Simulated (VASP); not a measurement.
**KCaSn: single point with PBE**

The system is KCaSn.

```
Sn K Ca
1.0
     5.04753    0.00000    0.00000
     0.00000    5.04753    0.00000
     0.00000    0.00000    8.44140
Sn K Ca
2 2 2
Cartesian
  1.2619 1.2619 6.1496
  3.7856 3.7856 2.2918
  3.7856 1.2619 4.2207
  1.2619 3.7856 4.2207
  1.2619 1.2619 1.4165
  3.7856 3.7856 7.0249
```

| Quantity | Value |
| --- | --- |
| Program | VASP 6.6.1 |
| Task | single point |
| Functional | PBE |
| Potentials or basis | VASP PAW PBE potentials, release 64 (Sn_d, K_sv, Ca_sv) |
| Cutoff | 400 eV |
| k mesh | 7 × 7 × 4 |
| Occupations | fermi-dirac, width 0.1 eV |
| Spin | no spin polarisation |
| Dipole correction | no |
| k mesh for the DOS | 11 × 11 × 6 |
| Occupations for the DOS | tetrahedron |
| Further INCAR settings | ALGO = Normal; EDIFF = 1e-06 |

- Valence electrons inside the program's atomic spheres: Sn 12.28; K 7.65; Ca 8.04

Levels at points of the mesh, in eV from the Fermi level:
```csv
k point,band 29,band 30,band 31,band 32,band 33,band 34,band 35,band 36,band 37,band 38
"(0.00, 0.00, 0.00)",-1.82,-0.35,0.08,0.08,0.42,0.42,1.18,1.19,1.22,2.23
"(0.00, 0.00, 0.50)",-1.53,-1.13,0.05,0.05,0.48,0.48,1.46,1.53,1.86,2.00
```

It took 11 min on 1 thread of Intel(R) Xeon(R) Platinum 8259CL CPU @ 2.50GHz (Skylake/Cascade Lake), on a shared host, peak memory 0.55 GiB.

Caveat: spin-orbit coupling is left out, which moves the levels of the heavy elements.
